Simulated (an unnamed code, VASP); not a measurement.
Two plane-wave programs on AgCl

```
Ag Cl
1.0
     0.00000   -3.96806    0.00000
     0.27473    0.00000   -5.60511
    12.03027    0.00000   -2.21133
Ag Cl
6 6
Direct
  0.75000 0.37456 0.75010
  0.75000 0.70790 0.08343
  0.75000 0.54123 0.41677
  0.25000 0.79212 0.91653
  0.25000 0.12545 0.24987
  0.25000 0.95879 0.58320
  0.25000 0.29197 0.91663
  0.25000 0.62531 0.24997
  0.25000 0.45864 0.58330
  0.75000 0.87471 0.75000
  0.75000 0.20804 0.08333
  0.75000 0.04138 0.41667
```

Alike in both runs: task single point; functional PBE; k mesh 7 × 5 × 3; occupations gaussian, width 0.05 eV; no spin polarisation.

|  | VASP | unnamed code |
| --- | --- | --- |
| version | VASP 6.6.1 | unnamed code |
| potentials or method | VASP PAW PBE potentials, release 64 (Ag, Cl) | scalar-relativistic, plane waves, PAW |
| plane-wave cutoff (eV) | 520 | 420 |
| valence electrons in the cell | 108 | 156 |

```tsv
	VASP	unnamed code	unnamed code less VASP
gap on the k mesh at the Fermi level (eV)	none	none	-
pressure (GPa)	0.0	0.1	+0.12
traceless stress, the component that is largest in VASP (GPa)	-2.33	-2.32	+0.009
rms of the force components (eV/Å)	0.491	0.490	-0.0004
```

Atom by atom the forces differ by 0.001 eV/Å (rms over components). A gap of «none» marks a metal or a gap that the smearing closes. VASP's potentials hold 108 valence electrons a cell and the unnamed code's 156, so a difference there can come from the potentials and not from the codes.

Time and hardware:

- unnamed code: 26 s of wall time on 2 threads of an Arm Neoverse V1, started by `dft run input.yaml --threads 2 --pin off --max-ram 5120MiB --backend cpu --events-out ev --progress --plain --runs-dir out`.

Each time is that of a single run on a host shared with other jobs, which can slow it. A run may also have computed things that aren't shown. The unnamed code was a development build. These times show the scale of the cost.
